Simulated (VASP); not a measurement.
Here is a VASP 6.6.1 calculation.

The input INCAR:

```
SYSTEM = LiBeTe
ALGO     = Normal         ! electronic algorithm
EDIFF    = 1E-6           ! SCF threshold, eV
ENCUT    = 750            ! plane-wave cutoff, eV
GGA      = PE             ! functional
GGA_COMPAT= .FALSE.      
ISIF     = 2              ! what is computed and relaxed
ISMEAR   = -1             ! smearing method
LASPH    = .TRUE.         ! aspherical terms in the spheres
LCHARG   = .FALSE.        ! write CHGCAR
LREAL    = .FALSE.        ! projectors in reciprocal space
LWAVE    = .FALSE.        ! write WAVECAR
NBANDS   = 20             ! bands
NELM     = 120            ! most SCF steps
PREC     = Accurate       ! precision mode
SIGMA    = 0.1            ! smearing width, eV
```

KPOINTS

```
k-points
0
G
  4 4 3
  0 0 0
```

File POSCAR:

```
LiBeTe
1.0
    4.1456340000      0.0000000000      0.0000000000
    0.0000000000      4.1456340000      0.0000000000
    0.0000000000      0.0000000000      6.8769530000
Te Li Be
2 2 2
Direct
    0.0000000000      0.5000000000      0.7783000000
    0.5000000000      0.0000000000      0.2217000000
    0.0000000000      0.5000000000      0.3530000000
    0.5000000000      0.0000000000      0.6470000000
    0.0000000000      0.0000000000      0.0000000000
    0.5000000000      0.5000000000      0.0000000000
```

Potentials or basis: VASP PAW PBE potentials, release 64 (Te, Li_sv, Be).

The run is started by

```bash
$ cat potpaw_PBE.64/Te/POTCAR potpaw_PBE.64/Li_sv/POTCAR potpaw_PBE.64/Be/POTCAR > POTCAR
$ mpirun -np 1 vasp_std > vasp.out
```

Predict the band gap on the k mesh.

zero (bands 11 and 12 overlap by 0.98 eV).

Estimate the pressure.

-0.5 GPa.

Estimate the largest force.

0.134 eV/Å.

Stress tensor (GPa, compression positive):
```
 0.51  0.00  0.00
 0.00  0.51  0.00
 0.00  0.00 -2.42
```

Caveat: the k points lie up to 0.38 Å⁻¹ apart, too coarse for converged energies and pressures of a metal; spin-orbit coupling is left out, which moves the levels of the heavy elements.

Run time: the PBE single point behind this (6 atoms in its input) needed 79 s of wall time on one MPI rank of AMD EPYC (Zen 3). The host was shared with other jobs.
